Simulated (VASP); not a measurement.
A run of VASP 6.6.1:

File INCAR:

```
SYSTEM = SrGaSnH
PREC = Accurate
ENCUT = 400
EDIFF = 1E-8
ISMEAR = -1
SIGMA = 0.03
LREAL = .FALSE.
LASPH = .TRUE.
NELM = 120
ALGO = Normal
ISIF = 2
LWAVE = .FALSE.
LCHARG = .FALSE.
GGA = CA
LEFG = .TRUE.
NBANDS = 27
GGA_COMPAT = .FALSE.
```

KPOINTS

```
regular mesh
0
G
  7 7 5
  0 0 0
```

Contents of POSCAR:

```
SrGaSnH
1.0
    4.4977955144      0.0000000000      0.0000000000
   -2.2488977571      3.8952051764      0.0000000000
    0.0000000000      0.0000000000      5.2084466383
Sr Ga Sn H
1 1 1 1
Direct
    0.0000000000      0.0000000000      0.0000000000
    0.6666666667      0.3333333333      0.6006000000
    0.3333333333      0.6666666667      0.4521000000
    0.6666666667      0.3333333333      0.9366000000
```

Potentials or basis: VASP PAW LDA potentials, release 64 (Sr_sv, Ga_d, Sn_d, H).

Run with:

```bash
$ cat potpaw_LDA.64/Sr_sv/POTCAR potpaw_LDA.64/Ga_d/POTCAR potpaw_LDA.64/Sn_d/POTCAR potpaw_LDA.64/H/POTCAR > POTCAR
$ mpirun -np 1 vasp_std > vasp.out
```

Hardware: 1 thread of Intel(R) Xeon(R) Processor (Emerald Rapids), on a shared host.

Q: Estimate the wall time of this run.

A: Run time: 68 s on 1 thread of Intel(R) Xeon(R) Processor (Emerald Rapids) (shared host), peak memory 0.2 GiB. Counts: scf iterations 15, k points 32.
